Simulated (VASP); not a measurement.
**GaSb: single point with PBE**

Crystal: GaSb.

```
CELL_PARAMETERS angstrom
0.00000 3.10692 3.10692
3.10692 0.00000 3.10692
3.10692 3.10692 0.00000
ATOMIC_POSITIONS crystal
Ga 0.00000 0.00000 0.00000
Sb 0.25000 0.25000 0.25000
```

* Program: VASP 6.6.1
* Task: single point
* Functional: PBE
* Potentials or basis: VASP PAW PBE potentials, release 64 (Ga_d, Sb)
* Cutoff: 500 eV
* k mesh: 12 × 12 × 12
* Occupations: gaussian, width 0.1 eV
* Spin: non-collinear spin, zero start, spin-orbit coupling
* Starting moments: [[0.0, 0.0, 0.0], [0.0, 0.0, 0.0]] μB
* Dipole correction: no
* Further INCAR settings: ALGO = Normal; EDIFF = 1e-06; NBANDS = 30

```yaml
Pressure: 0.1 GPa
Net_moment: 0.00 μB per cell
Valence_electrons_inside_the_program's_atomic_spheres: Ga 11.59; Sb 2.47
```

Moments on the atoms (μB; x, y, z):
```
Ga  0.00 0.00 0.00
Sb  0.00 0.00 0.00
```

Run time: 6 min on 1 thread of Oxide Virtual Turin-like Processor (shared host), peak memory 0.47 GiB.
